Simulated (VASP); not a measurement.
Here is a VASP 6.6.1 calculation.

File INCAR:

```
SYSTEM = Si5Mo2
  PREC = Accurate
  ENCUT = 500
  EDIFF = 1E-6
  ISMEAR = 0
  SIGMA = 0.2
  LREAL = .FALSE.
  LASPH = .TRUE.
  NELM = 120
  ALGO = Normal
  ISIF = 2
  LWAVE = .FALSE.
  LCHARG = .TRUE.
  GGA = PE
  LELF = .TRUE.
  LVHAR = .TRUE.
  NBANDS = 33
  GGA_COMPAT = .FALSE.
```

File KPOINTS:

```
Automatic mesh
0
G
  4 4 3
  0 0 0
```

POSCAR

```
Si5Mo2
1.0
    4.9982136277      0.0000000029      0.0000000000
   -2.4991068164      4.3285799737      0.0000000000
    0.0000000000      0.0000000000      4.6893277033
Si Mo
5 2
Direct
    0.4999528526      0.0000000000      0.5000000000
    0.0000000000      0.4999528526      0.5000000000
    0.5000471474      0.5000471474      0.5000000000
    0.0000000000      0.0000000000      0.0000000000
    0.0000000000      0.0000000000      0.5000000000
    0.3333333333      0.6666666667      0.0000000000
    0.6666666667      0.3333333333      0.0000000000
```

Potentials or basis: VASP PAW PBE potentials, release 64 (Si, Mo_sv).

Command:

```bash
$ cat potpaw_PBE.64/Si/POTCAR potpaw_PBE.64/Mo_sv/POTCAR > POTCAR
$ mpirun -np 1 vasp_std > vasp.out
```

(1) Predict the band gap on the k mesh.

(2) Predict the pressure.

## Answers

(1) zero (bands 24 and 25 overlap by 1.04 eV).

(2) 0.0 GPa.

Caveat: the k points lie up to 0.45 Å⁻¹ apart, too coarse for converged energies and pressures of a metal.

Run time: the PBE single point behind this (7 atoms in its input) needed 30 s (wall time) on one MPI rank of Intel Xeon 8481C. The host was shared with other jobs, which can slow a run.
